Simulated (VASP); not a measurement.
Al3Cl, 4 atoms in the cell. It takes space group Fm-3m (No. 225, cubic). The conventional cell has a = 6.600 Å, b = 6.600 Å, c = 6.600 Å, α = 90.00°, β = 90.00°, γ = 90.00°. Al (site symmetry m-3m) has 8 Al at 2.86 Å and 6 Cl at 3.30 Å within 3.8 Å. Al (site symmetry -43m) has 10 Al at 2.86 to 3.30 Å and 4 Cl at 2.86 Å within 3.8 Å. Cl (site symmetry m-3m) has 14 Al at 2.86 to 3.30 Å within 3.8 Å. 

* Program: VASP 6.6.1
* Task: relaxation of cell and atoms
* Functional: PBE
* Potentials or basis: VASP PAW PBE potentials, release 64 (Al, Cl)
* Cutoff: 500 eV
* k mesh: 5 × 5 × 5
* Occupations: gaussian, width 0.2 eV
* Spin: no spin polarisation
* Dipole correction: no
* Further INCAR settings: ALGO = Normal; EDIFF = 1e-07; IBRION = 2; EDIFFG = -0.08; NSW = 36; ISIF = 3

Potentials or basis: VASP PAW PBE potentials, release 64 (Al, Cl).

Launch:

```console
$ cat potpaw_PBE.64/Al/POTCAR potpaw_PBE.64/Cl/POTCAR > POTCAR
$ mpirun -np 1 vasp_std > vasp.out
```

Hardware: 1 thread of Intel(R) Xeon(R) Processor (Emerald Rapids), with other jobs on the host.

Question: How long does it take, and how much memory?

Answer: Run time: 20 s on 1 thread of Intel(R) Xeon(R) Processor (Emerald Rapids) (shared host), peak memory 0.2 GiB. Counts: scf iterations 24, k points 10, ion steps 2.
